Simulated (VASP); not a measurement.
A run of VASP 6.6.1 is set up as follows.

Contents of INCAR:

```
ALGO = Normal ; EDIFF = 1E-6
ENCUT = 520 ; GGA = PE
GGA_COMPAT = F ; ISIF = 2
ISMEAR = -1 ; LASPH = T
LCHARG = F ; LREAL = Auto
LWAVE = F ; NBANDS = 75
NELM = 120 ; PREC = Accurate
SIGMA = 0.05
```

KPOINTS

```
k-points
0
Gamma
  1 1 1
```

The input POSCAR:

```
ZnH20Cl2O10
1.0
    6.9062330000      0.0000000000      0.0000000000
    0.0000000000      6.9062330000      0.0000000000
    0.0000000000      0.0000000000      6.9062330000
O H Zn Cl
10 20 1 2
Direct
    0.8897035475      0.0410498748      0.9290303411
    0.6387273641      0.4014344723      0.8062716679
    0.0308706642      0.1418428831      0.3734307835
    0.7423149494      0.7252578938      0.4427594609
    0.3615140121      0.5394692012      0.5544556635
    0.1843552049      0.8475387378      0.2147769993
    0.6889428723      0.2805002380      0.2602142152
    0.0851115217      0.7912128073      0.6233209913
    0.0427584763      0.3972788060      0.7433285266
    1.0330667963      0.5174890566      0.1446664195
    0.7597629562     -0.0126697144      0.9616675256
    0.9469706568     -0.0476815653      0.8186083499
    0.5508647044      0.5122618944      0.7602842244
    0.5489823468      0.2978179277      0.7197700975
    0.1512257116      0.2116928288      0.3857674654
   -0.0051837232      0.1510953946      0.5109297645
    0.6344413807      0.7906336204      0.5129569188
    0.7815693447      0.8079947491      0.3282542017
    0.4199539749      0.5087578134      0.4316101122
    0.2869726521      0.6645591019      0.5368194209
    0.0953196916      0.9406140801      0.1867153917
    0.3094451056      0.8575152330      0.1419587205
    0.8223151463      0.2193236168      0.2876097577
    0.5948973920      0.2028602279      0.3548678418
    0.1154898770      0.8846356617      0.5302601288
   -0.0249050387      0.7105899844      0.5606384841
    0.1914357653      0.4026797242      0.7317303080
    0.0055022760      0.2641526864      0.8152635453
    1.0787356870      0.5239180317      0.0058642678
    1.0598107536      0.6475744447      0.2007606752
    0.7221737234      0.4981586923      0.0743965632
    0.5568303299      0.7771964832      1.0230468622
    0.4317838683      0.1498067036      0.5500393630
```

Potentials or basis: VASP PAW PBE potentials, release 64 (O, H, Zn, Cl).

The run is started by

```console
$ cat potpaw_PBE.64/O/POTCAR potpaw_PBE.64/H/POTCAR potpaw_PBE.64/Zn/POTCAR potpaw_PBE.64/Cl/POTCAR > POTCAR
$ mpirun -np 1 vasp_gam > vasp.out
```

(1) Estimate the pressure.

(2) Estimate the largest force.

## Answers

(1) 0.1 GPa.

(2) 4.419 eV/Å.

Caveat: the k points lie up to 0.91 Å⁻¹ apart.

Run time: the PBE single point behind this (33 atoms in its input) needed 64 s of wall time on one MPI rank of Intel Xeon (Emerald Rapids). The host was shared with other jobs, which can slow a run.
